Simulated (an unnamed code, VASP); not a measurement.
**TlB: VASP beside the unnamed code**

Contents of POSCAR:

```
TlB
1.0
   -2.1374878100      2.1374878100      2.3428653300
    2.1374878100     -2.1374878100      2.3428653300
    2.1374878100      2.1374878100     -2.3428653300
Tl B
1 1
Direct
    0.5000000000      0.5000000000      0.0000000000
    0.0000000000      0.0000000000      0.0000000000
```

Contents of INCAR.step1:

```
SYSTEM = TlB
ALGO = Normal ; EDIFF = 1E-5
ENCUT = 550 ; GGA = PE
GGA_COMPAT = .False. ; ISMEAR = -1
LASPH = .True. ; LCHARG = .False.
LREAL = .False. ; LWAVE = .True.
NBANDS = 15 ; NELM = 120
PREC = Accurate ; SIGMA = 0.05
```

File INCAR.step2:

```
SYSTEM = TlB
ALGO = Normal ; EDIFF = 1E-6
ENCUT = 550 ; GGA_COMPAT = .False.
ISIF = 2 ; ISMEAR = -1
ISTART = 1 ; LASPH = .True.
LCHARG = .False. ; LMIXTAU = .True.
LREAL = .False. ; LWAVE = .False.
METAGGA = R2SCAN ; NBANDS = 15
NELM = 120 ; PREC = Accurate
SIGMA = 0.05
```

KPOINTS

```
k-points
0
Gamma
  7 7 7
  0 0 0
```

The input input.yaml:

```yaml
crystal:
  lattice:
    - [-2.13748781, 2.13748781, 2.34286533]
    - [2.13748781, -2.13748781, 2.34286533]
    - [2.13748781, 2.13748781, -2.34286533]
  atoms:
    - { symbol: Tl, position: [0.5, 0.5, 0.0] }
    - { symbol: B, position: [0.0, 0.0, 0.0] }
hamiltonian:
  xc: r2scan
  pseudopotentials: { kind: paw }
kpoints:
  mp_grid: { grid: [7, 7, 7] }
  band_path:
    path:
      - [[0.0, 0.0, 0.0], [0.0, 0.0, 0.5], [-0.4161813803, 0.4161813803, 0.5], [-0.4580906902, 0.4580906902, 0.4580906902], [0.0, 0.0, 0.0], [0.5, 0.5, -0.5], [0.4580906902, 0.5419093098, -0.4580906902], [0.0, 0.5, 0.0], [0.25, 0.25, 0.25], [0.5, 0.5, -0.4161813803], [0.5, 0.5, -0.5]]
      - [[0.0, 0.0, 0.5], [0.25, 0.25, 0.25]]
    npoints: 14
scf:
  occupations: { method: fermi_dirac, width: 0.05 }
  n_extra_bands: 6
output:
  forces: true
  stress: true
  eigenvalues: true
  fatbands: true
  write_density: true
  write_potential: true
  elf: true
  volumetric_format: npy
```

Alike in both runs: functional r2SCAN; k mesh 7 × 7 × 7; occupations fermi-dirac, width 0.05 eV; no spin polarisation.

|  | VASP | unnamed code |
| --- | --- | --- |
| version | VASP 6.6.1 | unnamed code |
| potentials or method | VASP PAW PBE potentials, release 64 (Tl_d, B) | unnamed-code PAW |
| plane-wave cutoff (eV) | 550 | 500 |
| valence electrons in the cell | 16 | 16 |
| task | single point | band structure |

|  | VASP | unnamed code | unnamed code less VASP |
| --- | --- | --- | --- |
| gap on the k mesh at the Fermi level (eV) | none | none | - |
| pressure (GPa) | -5.6 | -5.6 | +0.04 |
| traceless stress, the component that is largest in VASP (GPa) | 0.71 | 0.84 | +0.122 |

VASP's potentials were made for PBE, not for r2SCAN. A gap of «none» marks a metal or a gap that the smearing closes.

Neither program's run includes spin-orbit coupling.

Cost of the runs:

|  | VASP | unnamed code |
| --- | --- | --- |
| wall time | not given | 6.5 s |
| run on | 1 core | 2 threads |
| processor | virtual AMD Turin | Intel Xeon Platinum 8259CL (Skylake/Cascade Lake) |
| launch command | `mpirun -np 1 vasp_std > vasp.out` | `dft run input.yaml --threads 2 --pin off --max-ram 5632MiB --backend cpu --events-out ev --progress --plain --runs-dir out` |

Each time is that of a single run on a shared host, so it is rough. A run may also have computed things that aren't shown. The unnamed code was a development build. These times show the scale of the cost.
